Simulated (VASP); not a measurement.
Wanted: the native input for a VASP 6.6.1 run.

```yaml
Task: single point
Functional: PBE
Potentials_or_basis: VASP PAW PBE potentials, release 64 (Ca_sv, Al, O)
Cutoff: 520 eV
k_mesh: 4 × 4 × 4
Occupations: gaussian, width 0.1 eV
Spin: collinear spin, ferromagnetic start
Starting_moments: "[0.0, 0.0, 0.0, 0.0, 0.0, 1.0] μB"
Dipole_correction: no
Further_INCAR_settings: ALGO = Normal; EDIFF = 1e-06; NBANDS = 27
```

The structure of CaAl4O lies in POSCAR:

```
CaAl4O
1.0
    2.6204313400     -4.4071608500      0.0000000000
    2.6204313400      4.4071608500      0.0000000000
    0.0000000000      0.0000000000      4.2135959500
Ca Al O
1 4 1
Direct
    0.0000000000      0.0000000000      0.0000000000
    0.6684866500      0.3315133500      0.0000000000
    0.3315133500      0.6684866500      0.0000000000
    0.5000000000      0.0000000000      0.5000000000
    0.0000000000      0.5000000000      0.5000000000
    0.5000000000      0.5000000000      0.5000000000
```

The cell was generated, and may not be a known phase.

One way to write it, as run:

INCAR

```
SYSTEM = CaAl4O
PREC     = Accurate       ! precision mode
ENCUT    = 520            ! plane-wave cutoff, eV
EDIFF    = 1E-6           ! SCF threshold, eV
ISMEAR   = 0              ! smearing method
SIGMA    = 0.1            ! smearing width, eV
LREAL    = .False.        ! projectors in reciprocal space
LASPH    = .True.         ! aspherical terms in the spheres
NELM     = 150            ! most SCF steps
ALGO     = Normal         ! electronic algorithm
ISIF     = 2              ! what is computed and relaxed
LWAVE    = .False.        ! write WAVECAR
LCHARG   = .False.        ! write CHGCAR
ISPIN    = 2              ! spin polarisation
MAGMOM   = 0 0 0 0 0 1    ! initial moments
LORBIT   = 11             ! projections on sites
GGA      = PE             ! functional
NBANDS   = 27             ! bands
```

KPOINTS

```
regular mesh
0
Gamma
  4 4 4
  0 0 0
```

Potentials or basis: VASP PAW PBE potentials, release 64 (Ca_sv, Al, O).

Command:

```bash
$ cat potpaw_PBE.64/Ca_sv/POTCAR potpaw_PBE.64/Al/POTCAR potpaw_PBE.64/O/POTCAR > POTCAR
$ mpirun -np 1 vasp_std > vasp.out
```

Results of the run:

```yaml
Pressure: 10.2 GPa
Largest_force: 0.873 eV/Å
Band_gap_on_the_k_mesh: zero (filled and empty bands overlap)
Net_moment: 0.00 μB per cell
Valence_electrons_inside_the_program's_atomic_spheres: Ca 8.25; Al 0.83; O 4.82
```

Caveat: the k points lie up to 0.37 Å⁻¹ apart, too coarse for converged energies and pressures of a metal.

Run time: 100 s on 1 thread of Intel(R) Xeon(R) Platinum 8488C (Sapphire Rapids), with other jobs on the host, peak memory 0.3 GiB.
